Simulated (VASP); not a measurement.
# Ta2C (P-3m1) in VASP: further runs, part 2 of 2

VASP 6.6.1. Earlier steps stand in the parts before.

## Step 3: Single point, LDA

This run uses another cell than the first one, of 12.92 Å³/atom.

The input, INCAR:

```
ALGO = Normal
EDIFF = 1E-6
ENCUT = 600
GGA = CA
GGA_COMPAT = F
ISIF = 2
ISMEAR = -1
LASPH = T
LCHARG = T
LELF = T
LREAL = F
LVHAR = T
LWAVE = F
NBANDS = 20
NELM = 120
PREC = Accurate
SIGMA = 0.15
```

The input, KPOINTS:

```
k-points
0
Gamma
  18 18 10
```

The input, POSCAR:

```
Ta2C
1.0
    3.0427501828      0.0000000000      0.0000000000
   -1.5213750914      2.6350989557      0.0000000000
    0.0000000000      0.0000000000      4.8358342164
Ta C
2 1
Direct
    0.3333333333      0.6666666667      0.2549179471
    0.6666666667      0.3333333333      0.7450820529
    0.0000000000      0.0000000000      0.0000000000
```

Potentials or basis: VASP PAW LDA potentials, release 64 (Ta_pv, C).

The run is started by

```
$ cat potpaw_LDA.64/Ta_pv/POTCAR potpaw_LDA.64/C/POTCAR > POTCAR
$ mpirun -np 1 vasp_std > vasp.out
```

It took 3.4 min on 1 thread of Oxide Virtual Turin-like, shared host; peak memory 0.34 GiB.

The run converged. Its results:

| Property | Result |
| --- | --- |
| Free energy | -37.6641 eV |
| Pressure | 11.5 GPa |
| Largest force | 0.063 eV/Å |
| Band gap on the k mesh | zero (bands 13 and 14 overlap by 0.86 eV) |

Forces in eV/Å, atoms in the order of the input:
```
Ta   0.000  0.000  0.063
Ta   0.000  0.000 -0.063
C    0.000  0.000  0.000
```

Levels at points of the mesh, in eV from the Fermi level:
```csv
k point,band 10,band 11,band 12,band 13,band 14,band 15,band 16,band 17
"(0.00, 0.00, 0.00)",-3.69,-2.75,-0.03,0.52,0.52,1.19,1.19,2.43
"(0.50, 0.00, 0.00)",-4.14,-4.00,-1.77,-0.09,3.50,3.70,5.06,5.53
"(0.00, 0.00, 0.50)",-3.98,-1.99,-1.43,-0.34,-0.34,3.23,3.23,3.70
"(0.50, 0.00, 0.50)",-3.62,-2.63,-1.01,-0.84,1.52,1.56,4.66,5.19
```

Caveat: the cell stands under pressure; spin-orbit coupling is left out, which moves the levels of the heavy elements.

## Step 4: Relaxation of cell and atoms, LDA, target pressure 10 GPa, at which the enthalpy is minimised

This run uses another cell than the first one, of 13.22 Å³/atom.

The input, INCAR:

```
PREC = Accurate ; ENCUT = 600
EDIFF = 1E-7 ; ISMEAR = -1
SIGMA = 0.15 ; LREAL = False
LASPH = True ; NELM = 120
ALGO = Normal ; ISIF = 3
LWAVE = False ; LCHARG = False
IBRION = 2 ; NSW = 80
EDIFFG = -0.001 ; PSTRESS = 100.0
GGA_COMPAT = False ; NELMIN = 4
```

The input, KPOINTS:

```
regular mesh
0
Gamma
  18 18 10
```

The input, POSCAR:

```
Ta2C
1.0
    3.0663678159      0.0000000000      0.0000000000
   -1.5331839079      2.6555524259      0.0000000000
    0.0000000000      0.0000000000      4.8716055635
Ta C
2 1
Direct
    0.3333333333      0.6666666667      0.2536735114
    0.6666666667      0.3333333333      0.7463264886
    0.0000000000      0.0000000000      0.0000000000
```

Potentials or basis: VASP PAW LDA potentials, release 64 (Ta_pv, C).

The run is started by

```
$ cat potpaw_LDA.64/Ta_pv/POTCAR potpaw_LDA.64/C/POTCAR > POTCAR
$ mpirun -np 1 vasp_std > vasp.out
```

OUTCAR:

```text
PREC = Accurate
   ENCUT = 600
   EDIFF = 1E-7
   ISMEAR = -1
   LREAL = False
   LASPH = True
   NELM = 120
   ISIF = 3
   IBRION = 2
   NSW = 80
   EDIFFG = -0.001
   PSTRESS = 100.0
   NELMIN = 4

 ion  position               nearest neighbor table
   1  0.333  0.667  0.254-   3 2.16   3 2.16   3 2.16   2 2.98   2 2.98   2 2.98   2 3.04   2 3.04
                             2 3.04
   2  0.667  0.333  0.746-   3 2.16   3 2.16   3 2.16   1 2.98   1 2.98   1 2.98   1 3.04   1 3.04
                             1 3.04
   3  0.000  0.000  0.000-   1 2.16   2 2.16   1 2.16   2 2.16   2 2.16   1 2.16

  LATTYP: Found a hexagonal cell.
 ALAT       =     3.0663678159
 C/A-ratio  =     1.5887218546

  Lattice vectors:

 A1 = (   3.0663678159,   0.0000000000,   0.0000000000)
 A2 = (  -1.5331839079,   2.6555524259,   0.0000000000)
 A3 = (   0.0000000000,   0.0000000000,   4.8716055635)

Analysis of symmetry for initial positions (statically):
=====================================================================
 Subroutine PRICEL returns:
 Original cell was already a primitive cell.

 Routine SETGRP: Setting up the symmetry group for a
 hexagonal supercell.

[... 178 lines left out ...]
  external PRESSURE =     -55.7730200 kB  Pullay stress =     100.0000000 kB
[... 100 lines left out ...]
  energy  without entropy=      -37.6093190696  energy(sigma->0) =      -37.64404579

  enthalpy is  TOTEN    =       -35.2443905271 eV   P V=        2.4343819892

[... ionic steps 4 to 8 ...]

--------------------------------------- Ionic step        9  -------------------------------------------

 number of electron      26.0000003 magnetization

------------------------ aborting loop because EDIFF is reached ----------------------------------------
[... 73 lines left out ...]
--------------------------------------- Ionic step       11  -------------------------------------------

 number of electron      26.0000003 magnetization

 Free energy of the ion-electron system (eV)
  ---------------------------------------------------
  ext. energy  EPLUGINS =         0.00000000
  ---------------------------------------------------
  free energy    TOTEN  =       -37.67624380 eV

  energy without entropy =      -37.60722110  energy(sigma->0) =      -37.64173245

 E-fermi :   6.9708     XC(G=0): -13.2496

 val. band max:        6.9673488452   @ k =   0.0556   0.0000   0.2000
 cond. band min:       6.9829359790   @ k =  -0.1111   0.2778   0.2000
 fundamental gap:      0.0155871338
 Fermi energy:         6.9707883600

 k-point     1 :       0.0000    0.0000    0.0000
  band No.  band energies     occupation
      1     -27.6469      2.00000
      2     -26.7812      2.00000
      3     -26.7812      2.00000
      4     -26.6417      2.00000
      5     -26.6417      2.00000
      6     -26.5527      2.00000
[... 457 lines left out ...]
      4     -27.0526      2.00000
      5     -26.8109      2.00000
      6     -26.7970      2.00000
[... 9 lines left out ...]
     16      11.6744      0.00000
     17      12.0975      0.00000

 [... further k-points ...]

------------------------ aborting loop because EDIFF is reached ----------------------------------------

  FORCE on cell =-STRESS in cart. coord.  units (eV):
  Direction    XX          YY          ZZ          XY          YZ          ZX
  --------------------------------------------------------------------------------------
  -------------------------------------------------------------------------------------
  Total        2.4318856      2.4318856      2.4328261      0.0000000     -0.0000000      0.0000000
  in kB      100.0507723    100.0507723    100.0894639      0.0000000     -0.0000000      0.0000000
  external PRESSURE =       0.0636695 kB  Pullay stress =     100.0000000 kB
[... 22 lines left out ...]
  energy  without entropy=      -37.6072211044  energy(sigma->0) =      -37.64173245

  enthalpy is  TOTEN    =       -35.2455922935 eV   P V=        2.4306515076

 reached required accuracy - stopping structural energy minimisation
```

OSZICAR:

```text
N       E                     dE             d eps       ncg     rms          rms(c)
DAV:   1     0.206377245622E+03    0.20638E+03   -0.16614E+04 11228   0.179E+03
DAV:   2    -0.344151940196E+02   -0.24079E+03   -0.23834E+03 13442   0.443E+02
[... 81 lines left out ...]
  10 F= -.35245592E+02 E0= -.35211077E+02  d E =0.449012E-06
       N       E                     dE             d eps       ncg     rms          rms(c)
DAV:   1    -0.376762448815E+02   -0.21383E-03   -0.48627E-05 11254   0.787E-02    0.101E-02
DAV:   2    -0.376762440482E+02    0.83336E-06   -0.18506E-06 12230   0.138E-02    0.438E-03
DAV:   3    -0.376762438008E+02    0.24737E-06   -0.79933E-07 13241   0.852E-03    0.983E-04
DAV:   4    -0.376762438011E+02   -0.31787E-09   -0.23841E-08  5709   0.137E-03
  11 F= -.35245592E+02 E0= -.35211081E+02  d E =-.130017E-06
```

CONTCAR:

```text
Ta2C
   1.00000000000000
     3.0473610732321594    0.0000000000038991   -0.0000000000000000
    -1.5236805365630131    2.6390921039023922    0.0000000000000000
    -0.0000000000000000   -0.0000000000000000    4.8423348322672499
  Ta              C
     2     1
Direct
     0.3333333332999970    0.6666666667000030    0.2550512631154078
     0.6666666667000030    0.3333333332999970    0.7449487368845923
     0.0000000000000000    0.0000000000000000    0.0000000000000000

  0.00000000E+00  0.00000000E+00  0.00000000E+00
  0.00000000E+00  0.00000000E+00  0.00000000E+00
  0.00000000E+00  0.00000000E+00  0.00000000E+00
```

Wall time 15 min (1 thread of Oxide Virtual Turin-like, shared host); peak memory 0.33 GiB.

Results:

```yaml
Free_energy: -37.6762 eV
Relaxed_volume: 12.98 Å³/atom
Relaxed_cell: a = 3.047 Å, b = 3.047 Å, c = 4.842 Å, α = 90.00°, β = 90.00°, γ = 120.00°
Space_group_after_relaxing_to_0.1_Å: P-3m1 (No. 164)
Energy_change_on_relaxing_the_run_minimises_the_enthalpy: +10.7 meV/atom
Ionic_steps: 11
Pressure_after_relaxing: 10.0 GPa
Band_gap_on_the_k_mesh: zero (bands 13 and 14 overlap by 0.86 eV)
```

The path:
| step | energy change (eV) | largest force (eV/Å) | pressure (GPa) | volume (Å³) |
| --- | --- | --- | --- | --- |
| 1 | 0.0000 | 0.0604 | 4.42 | 39.67 |
| 2 | 0.2546 | 0.6414 | 28.69 | 37.08 |
| 3 | 0.0295 | 0.1985 | 9.94 | 39.00 |
| 4 | 0.0304 | 0.2014 | 10.05 | 38.99 |
| 5 | 0.0335 | 0.0805 | 10.00 | 38.92 |
| 6 | 0.0321 | 0.0010 | 10.01 | 38.94 |
| 7 | 0.0318 | 0.0010 | 9.97 | 38.95 |
| 8 | 0.0319 | 0.0004 | 9.98 | 38.95 |
| 9 | 0.0319 | 0.0004 | 9.98 | 38.95 |
| 10 | 0.0323 | 0.0014 | 10.03 | 38.94 |
| 11 | 0.0321 | 0.0004 | 10.01 | 38.94 |

Final structure:
```
Ta C
1.0
     3.04736    0.00000    0.00000
    -1.52368    2.63909    0.00000
     0.00000    0.00000    4.84233
Ta C
2 1
Direct
  0.33333 0.66667 0.25505
  0.66667 0.33333 0.74495
  0.00000 0.00000 0.00000
```

Levels at points of the mesh, in eV from the Fermi level:
```csv
k point,band 11,band 12,band 13,band 14,band 15,band 16
"(0.00, 0.00, 0.00)",-2.76,-0.02,0.52,0.52,1.18,1.18
"(0.50, 0.00, 0.00)",-3.98,-1.77,-0.10,3.48,3.68,5.03
"(0.00, 0.00, 0.50)",-1.99,-1.42,-0.34,-0.34,3.21,3.21
"(0.50, 0.00, 0.50)",-2.61,-1.02,-0.85,1.50,1.54,4.64
```

Caveat: the cell is relaxed towards a set pressure, so the run minimises the enthalpy, not the energy; spin-orbit coupling is left out, which moves the levels of the heavy elements.

## Step 5: Overview

| task | potentials or basis | cell | cutoff (eV) | gap on the mesh (eV) | pressure (GPa) | largest force (eV/Å) |
| --- | --- | --- | --- | --- | --- | --- |
| single point | VASP PAW LDA potentials, release 64 (Ta_sv_GW, C) | a = 3.056, b = 3.056, c = 4.856 Å, angles 90.0, 90.0, 120.0°, 3 atoms, atomic positions A | 700 | none | 6.8 | 0.06 |
| single point | VASP PAW LDA potentials, release 64 (Ta_pv, C) | a = 3.043, b = 3.043, c = 4.836 Å, angles 90.0, 90.0, 120.0°, 3 atoms, atomic positions B | 600 | none | 11.5 | 0.06 |
| relaxation of cell and atoms | VASP PAW LDA potentials, release 64 (Ta_pv, C) | relaxed to 10 GPa from a = 3.066, b = 3.066, c = 4.872 Å, angles 90.0, 90.0, 120.0°, 3 atoms, atomic positions C | 600 | none | 10.0 | - |

Alike in all rows: level LDA; no spin polarisation; k mesh 18 × 18 × 10; smearing fermi-dirac 0.15 eV.

Caveats: spin-orbit coupling is left out, which moves the levels of the heavy elements; the cell stands under pressure (at least some runs); the cell is relaxed towards a set pressure, so the run minimises the enthalpy, not the energy (at least some runs).

Absolute energies hang on the potentials; compare differences alone.
